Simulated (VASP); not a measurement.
Here is a VASP 6.6.1 calculation.

POSCAR

```
BiB2As
1.0
    3.6143511451      0.0000000000      0.0000000000
    0.0000000000      3.6143511451      0.0000000000
    0.0000000000      0.0000000000      5.1733838256
As B Bi
1 2 1
Direct
    0.0000000000      0.0000000000      0.0000000000
    0.0000000000      0.5000000000      0.7807602850
    0.5000000000      0.0000000000      0.2192397150
    0.5000000000      0.5000000000      0.5000000000
```

The input INCAR.step1:

```
SYSTEM = BiB2As
  PREC = Accurate
  ENCUT = 520
  ISMEAR = -1
  SIGMA = 0.02
  LREAL = .FALSE.
  LASPH = .TRUE.
  NELM = 100
  NBANDS = 21
  GGA = PE
  ALGO = Normal
  EDIFF = 1E-4
  LWAVE = .TRUE.
  LCHARG = .FALSE.
```

Contents of INCAR.step2:

```
SYSTEM = BiB2As
  PREC = Accurate
  ENCUT = 520
  EDIFF = 1E-6
  ISMEAR = -1
  SIGMA = 0.02
  LREAL = .FALSE.
  LASPH = .TRUE.
  NELM = 100
  ALGO = Normal
  ISIF = 2
  LWAVE = .FALSE.
  LCHARG = .TRUE.
  METAGGA = R2SCAN
  LMIXTAU = .TRUE.
  LELF = .TRUE.
  LVHAR = .TRUE.
  NBANDS = 21
  ISTART = 1
```

File KPOINTS:

```
Automatic mesh
0
G
  6 6 4
  0 0 0
```

Potentials or basis: VASP PAW PBE potentials, release 64 (As, B, Bi_d).

Command:

```console
$ cat potpaw_PBE.64/As/POTCAR potpaw_PBE.64/B/POTCAR potpaw_PBE.64/Bi_d/POTCAR > POTCAR
$ cp INCAR.step1 INCAR
$ mpirun -np 1 vasp_std > vasp.out
$ cp INCAR.step2 INCAR
$ mpirun -np 1 vasp_std > vasp.out
```

Question: Predict the band gap on the k mesh.

Answer: 0.49 eV (least direct gap 0.87 eV).

Question: What does it give for the largest force?

Answer: 0.011 eV/Å.

Question: Predict the pressure.

Answer: 0.0 GPa.

Forces on the atoms (eV/Å):
```
As   0.000  0.000  0.000
B    0.000  0.000 -0.011
B    0.000  0.000  0.011
Bi   0.000  0.000  0.000
```

Caveat: the PAW data sets were made with another functional, which shifts forces and pressure a little; spin-orbit coupling is left out, which moves the levels of the heavy elements. A k mesh can miss the band edges.

The r2SCAN single point behind this (4 atoms in its input) took 57 s of wall time on one MPI rank of Intel Xeon 6975P-C (Granite Rapids). The host was shared with other jobs.
